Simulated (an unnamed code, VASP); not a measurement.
## Two plane-wave programs on CaV4Pd3O12

POSCAR

```
CaV4Pd3O12
1.0
   -3.7015850000      3.7015850000      3.7015850000
    3.7015850000     -3.7015850000      3.7015850000
    3.7015850000      3.7015850000     -3.7015850000
Ca V Pd O
1 4 3 12
Direct
    0.0000000000      0.0000000000      0.0000000000
    0.5000000000      0.5000000000      0.5000000000
    0.0000000000      0.0000000000      0.5000000000
    0.5000000000      0.0000000000      0.0000000000
    0.0000000000      0.5000000000      0.0000000000
    0.0000000000      0.5000000000      0.5000000000
    0.5000000000      0.0000000000      0.5000000000
    0.5000000000      0.5000000000      0.0000000000
    0.4774589671      0.1841984740      0.2932604931
    0.8909379808      0.1841984740      0.7067395069
    0.5225410329      0.8158015260      0.7067395069
    0.1090620192      0.8158015260      0.2932604931
    0.2932604931      0.4774589671      0.1841984740
    0.7067395069      0.8909379808      0.1841984740
    0.7067395069      0.5225410329      0.8158015260
    0.2932604931      0.1090620192      0.8158015260
    0.1841984740      0.2932604931      0.4774589671
    0.1841984740      0.7067395069      0.8909379808
    0.8158015260      0.7067395069      0.5225410329
    0.8158015260      0.2932604931      0.1090620192
```

Contents of INCAR.step1:

```
SYSTEM = CaV4Pd3O12
PREC = Accurate
ENCUT = 520
ISMEAR = -1
SIGMA = 0.05
LREAL = Auto
LASPH = .TRUE.
NELM = 150
ISPIN = 2
MAGMOM = 0 1 1 1 1 0 0 0 0 0 0 0 0 0 0 0 0 0 0 0
LMAXMIX = 4
NBANDS = 102
GGA = PE
ALGO = Normal
EDIFF = 1E-4
LWAVE = .TRUE.
LCHARG = .FALSE.
KPAR = 4
```

INCAR.step2

```
SYSTEM = CaV4Pd3O12
PREC = Accurate
ENCUT = 520
EDIFF = 1E-8
ISMEAR = -1
SIGMA = 0.05
LREAL = Auto
LASPH = .TRUE.
NELM = 150
ALGO = Normal
ISIF = 2
LWAVE = .FALSE.
LCHARG = .FALSE.
ISPIN = 2
MAGMOM = 0 1 1 1 1 0 0 0 0 0 0 0 0 0 0 0 0 0 0 0
LORBIT = 11
LMAXMIX = 4
METAGGA = R2SCAN
LMIXTAU = .TRUE.
LEFG = .TRUE.
NBANDS = 102
ISTART = 1
KPAR = 4
```

The input KPOINTS:

```
Automatic mesh
0
G
  7 7 7
  0 0 0
```

Input for the unnamed code:

```yaml
crystal:
  lattice:
    - [-3.701585, 3.701585, 3.701585]
    - [3.701585, -3.701585, 3.701585]
    - [3.701585, 3.701585, -3.701585]
  atoms:
    - { symbol: Ca, position: [0.0, 0.0, 0.0] }
    - { symbol: V, position: [0.5, 0.5, 0.5], spin: 1.0 }
    - { symbol: V, position: [0.0, 0.0, 0.5], spin: 1.0 }
    - { symbol: V, position: [0.5, 0.0, 0.0], spin: 1.0 }
    - { symbol: V, position: [0.0, 0.5, 0.0], spin: 1.0 }
    - { symbol: Pd, position: [0.0, 0.5, 0.5] }
    - { symbol: Pd, position: [0.5, 0.0, 0.5] }
    - { symbol: Pd, position: [0.5, 0.5, 0.0] }
    - { symbol: O, position: [0.4774589671, 0.184198474, 0.2932604931] }
    - { symbol: O, position: [0.8909379808, 0.184198474, 0.7067395069] }
    - { symbol: O, position: [0.5225410329, 0.815801526, 0.7067395069] }
    - { symbol: O, position: [0.1090620192, 0.815801526, 0.2932604931] }
    - { symbol: O, position: [0.2932604931, 0.4774589671, 0.184198474] }
    - { symbol: O, position: [0.7067395069, 0.8909379808, 0.184198474] }
    - { symbol: O, position: [0.7067395069, 0.5225410329, 0.815801526] }
    - { symbol: O, position: [0.2932604931, 0.1090620192, 0.815801526] }
    - { symbol: O, position: [0.184198474, 0.2932604931, 0.4774589671] }
    - { symbol: O, position: [0.184198474, 0.7067395069, 0.8909379808] }
    - { symbol: O, position: [0.815801526, 0.7067395069, 0.5225410329] }
    - { symbol: O, position: [0.815801526, 0.2932604931, 0.1090620192] }
magnetization:
  spin_polarized: true
kpoints:
  mp_grid: { grid: [7, 7, 7] }
scf:
  occupations: { method: fermi_dirac, width: 0.05 }
hamiltonian:
  xc: r2scan
  pseudopotentials: { kind: paw }
output:
  forces: true
  stress: true
  populations: true
  efg:
    quadrupole_moments_barn: { Ca: -0.0408, V: -0.052, Pd: 0.66, O: -0.02558 }
    contact_densities: true
  write_density: true
  write_potential: true
  elf: true
  volumetric_format: npy
```

Alike in both runs: task electric field gradients; functional r2SCAN; k mesh 7 × 7 × 7; occupations fermi-dirac, width 0.05 eV; collinear spin.

|  | VASP | unnamed code |
| --- | --- | --- |
| version | VASP 6.6.1 | unnamed code |
| potentials or method | VASP PAW PBE potentials, release 64 (Ca_sv, V_sv, Pd, O) | plane-wave PAW, scalar-relativistic |
| plane-wave cutoff (eV) | 520 | 500 |
| valence electrons in the cell | 164 | 188 |

The unnamed code gave:

```
pressure (GPa)                                                : -1.3
rms of the force components (eV/Å)                            : 0.024
net moment per atom (μB)                                      : 0.20
size of the moment on the site where the two differ most (μB) : 0.88
size of Vzz on the site where it differs most (V/Å²)          : 197.5
```

**Question.** What did VASP give for the same quantities?

**Answer.** Pressure (GPa): -2.0; rms of the force components (eV/Å): 0.100; net moment per atom (μB): 0.00; size of the moment on the site where the two differ most (μB): 0.00; size of Vzz on the site where it differs most (V/Å²): 153.0.

The net moments are unlike, so the other rows may belong to different states. VASP's potentials were made for PBE, not for r2SCAN. Site moments also hang on the region over which each program counts them. Atom by atom the forces differ by 0.112 eV/Å (rms over components). VASP's potentials hold 164 valence electrons a cell and the unnamed code's 188, so a difference there can come from the potentials and not from the codes. The unnamed code's warnings: stability check not made.

Cost of the runs:

- unnamed code: 296 s of wall time on 2 threads of an Intel Xeon at 2.5 GHz (Skylake/Cascade Lake), started by `dft run input.yaml --threads 2 --pin off --max-ram 5120MiB --backend cpu --events-out ev --progress --plain --runs-dir out`.

Each run was timed once on a host shared with other jobs, which can slow it. A run may also have computed things that aren't shown. The unnamed code was a development build. These times show the scale of the cost.
